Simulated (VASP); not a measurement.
# AlO3 (P1) in VASP: further runs, part 2 of 2

VASP 6.6.1. The steps go on from the part before.

## (4) Single point, PBE+D3(BJ)

File INCAR:

```
SYSTEM = AlO3
ALGO     = Normal         ! electronic algorithm
EDIFF    = 1E-6           ! SCF threshold, eV
ENCUT    = 520            ! plane-wave cutoff, eV
GGA      = PE             ! functional
ISIF     = 2              ! what is computed and relaxed
ISMEAR   = 1              ! smearing method
IVDW     = 12             ! dispersion correction
LASPH    = .True.         ! aspherical terms in the spheres
LCHARG   = .False.        ! write CHGCAR
LREAL    = Auto         
LWAVE    = .False.        ! write WAVECAR
NBANDS   = 56             ! bands
NELM     = 100            ! most SCF steps
PREC     = Accurate       ! precision mode
SIGMA    = 0.15           ! smearing width, eV
```

File KPOINTS:

```
k-points
0
Gamma
  3 3 4
  0 0 0
```

File POSCAR:

```
AlO3
1.0
    5.4695350000      0.1149690000     -0.1945180000
    0.1216160000      6.1706080000      0.1592140000
   -0.1285230000      0.0994470000      3.6160860000
O Al
12 4
Direct
   -0.0418905111      0.1604226536      0.9914205606
    0.4923000708      0.6558845760      0.4326037097
    0.4941323552      0.2951712719      0.5526852068
    1.0378912693      0.8110310059      0.0979744518
    0.3128616672      0.0000101171      0.4620267922
    0.3274482933      0.9450665272      0.8663360786
    0.6116336365      0.5767924909      0.1899175827
    0.8818605737      0.5756048642      0.6517279739
    0.8364940431      0.9659370209      0.5000493493
    0.6691501276     -0.0262989562      0.2284234685
    0.1905256982      0.4876707596      0.8925292887
    0.1265306047      0.5239876505      0.2710943021
    0.3035207001      0.2278133517      0.0828244031
    0.1168172004      0.7338684095      0.6627989277
    0.8605683207      0.2956865390      0.5267287869
    0.6910609524      0.7907073083      0.8080944759
```

Run with:

```sh
> cat potpaw_PBE.64/O/POTCAR potpaw_PBE.64/Al/POTCAR > POTCAR
> mpirun -np 1 vasp_std > vasp.out
```

Wall time 4.5 min (1 thread of Intel Xeon Platinum 8488C (Sapphire Rapids), shared host); peak memory 0.27 GiB.

The run converged. Its results:

- Free energy: -84.8936 eV
- Pressure: 45.7 GPa
- Largest force: 7.594 eV/Å
- Band gap on the k mesh: zero (band 42 reaches 7.81 eV, above the bottom of band 43 at 7.56 eV)
- Dispersion energy per atom: -0.187 eV

Forces in eV/Å, atoms in the order of the input:
```
O    1.755  3.815  0.542
O   -3.088  2.370  4.982
O    0.831 -0.402  0.821
O   -2.205 -0.531  0.013
O   -1.830 -0.791  1.270
O    3.011  0.626 -2.756
O    2.345 -1.487 -6.654
O   -5.762 -1.636  0.133
O    1.517  2.580  4.428
O   -3.237 -0.511 -4.967
O    5.897 -2.096  4.300
O   -0.608 -3.723 -1.873
Al   1.521 -1.249  0.564
Al   3.692  4.554 -4.090
Al  -2.249 -0.729 -0.081
Al  -1.592 -0.789  3.368
```

Stress tensor (GPa, compression positive):
```
58.63 -0.50 -1.47
-0.50 45.08 -0.97
-1.47 -0.97 33.25
```

Levels at points of the mesh, in eV from the Fermi level:
```tsv
k point	band 39	band 40	band 41	band 42	band 43	band 44	band 45	band 46
(0.00, 0.00, 0.00)	-1.12	-0.82	-0.55	-0.08	0.13	0.42	3.58	3.98
(0.00, 0.00, 0.50)	-0.93	-0.49	-0.19	0.09	0.13	0.46	1.90	1.99
```

Caveat: the k points lie up to 0.44 Å⁻¹ apart; the standard files for N, O and F lose accuracy on very short bonds; pairwise dispersion overbinds metals, which lowers pressure and volume; forces of over 1 eV/Å act on the atoms, so gaps and moduli don't describe the material at rest.

## (5) Molecular dynamics, PBE+D3(BJ)

File INCAR:

```
ALGO     = Normal         # electronic algorithm
ANDERSEN_PROB= 0.0          
EDIFF    = 1E-5           # SCF threshold, eV
ENCUT    = 520            # plane-wave cutoff, eV
GGA      = PE             # functional
IBRION   = 0              # ionic algorithm
ISIF     = 2              # what is computed and relaxed
ISMEAR   = 1              # smearing method
ISYM     = 0            
IVDW     = 12             # dispersion correction
LASPH    = T              # aspherical terms in the spheres
LCHARG   = F              # write CHGCAR
LREAL    = Auto         
LWAVE    = F              # write WAVECAR
MDALGO   = 1            
NBANDS   = 56             # bands
NELM     = 100            # most SCF steps
NELMIN   = 4            
NSW      = 30             # ionic steps
POTIM    = 1.5            # step
PREC     = Accurate       # precision mode
RANDOM_SEED= 481930 0 0   
SIGMA    = 0.15           # smearing width, eV
TEBEG    = 2000.0       
TEEND    = 2000.0
```

File KPOINTS:

```
k-points
0
Gamma
  3 3 4
```

File POSCAR:

```
AlO3
1.0
    5.4695350000      0.1149690000     -0.1945180000
    0.1216160000      6.1706080000      0.1592140000
   -0.1285230000      0.0994470000      3.6160860000
O Al
12 4
Direct
    0.0086470000      0.2649530000      0.9510720000
    0.4839510000      0.7461910000      0.4064810000
    0.5097350000      0.2537540000      0.5547830000
    0.9358740000      0.7806210000      0.0963130000
    0.1851100000      0.0344090000      0.4129100000
    0.4086440000      0.9363520000      0.8375620000
    0.6575840000      0.4120220000      0.0880470000
    0.8514330000      0.5555690000      0.6349620000
    0.7964470000      0.9596160000      0.6234350000
    0.6625310000      0.0867630000      0.1249420000
    0.3031400000      0.5760790000      0.9442070000
    0.1897850000      0.4144140000      0.4798160000
    0.3948650000      0.2615620000      0.0967680000
    0.0615360000      0.7310750000      0.5729940000
    0.8382890000      0.2849630000      0.4186380000
    0.6452910000      0.7411460000      0.9815270000
```

Run with:

```sh
> cat potpaw_PBE.64/O/POTCAR potpaw_PBE.64/Al/POTCAR > POTCAR
> mpirun -np 1 vasp_std > vasp.out
```

Run time: 63 min. Hardware: 1 thread of Intel Xeon Platinum 8488C (Sapphire Rapids), shared host; peak memory 0.41 GiB.

It converged, with:

| Property | Result |
| --- | --- |
| Dispersion energy per atom | -0.186 eV |

Step by step:
```csv
step,potential energy change (eV),largest force (eV/Å),pressure (GPa),volume (Å³),temperature (K)
1,0.0000,6.2346,38.90,121.75,2082
2,-0.4736,5.6173,37.50,121.75,2323
3,-1.0390,4.7986,35.68,121.75,2611
4,-1.5928,4.0449,33.87,121.75,2894
5,-2.0518,3.9158,32.44,121.75,3129
6,-2.3558,3.7217,31.68,121.75,3284
7,-2.4690,4.0785,31.75,121.75,3342
8,-2.3855,4.5551,32.63,121.75,3300
9,-2.1355,5.7077,34.18,121.75,3173
10,-1.7953,7.1998,36.05,121.75,3001
11,-1.4847,8.4763,37.81,121.75,2845
12,-1.3328,8.9873,38.98,121.75,2769
13,-1.4091,8.4044,39.35,121.75,2807
14,-1.6816,7.2655,39.01,121.75,2944
15,-2.0426,6.6480,38.31,121.75,3126
16,-2.3768,5.5975,37.64,121.75,3296
17,-2.6089,4.9468,37.28,121.75,3415
18,-2.7098,4.7082,37.37,121.75,3468
19,-2.6792,4.7737,37.93,121.75,3453
20,-2.5344,5.7446,38.88,121.75,3379
21,-2.3055,6.4470,40.06,121.75,3262
22,-2.0373,6.6934,41.26,121.75,3126
23,-1.7883,7.2961,42.21,121.75,2999
24,-1.6280,7.8311,42.59,121.75,2919
25,-1.6117,8.1514,42.27,121.75,2910
26,-1.7318,7.7125,41.26,121.75,2969
27,-1.9014,6.6397,39.89,121.75,3053
28,-2.0118,5.9349,38.56,121.75,3108
29,-2.0071,5.3548,37.59,121.75,3107
30,-1.9059,5.6934,37.03,121.75,3057
```

Caveat: the k points lie up to 0.44 Å⁻¹ apart.
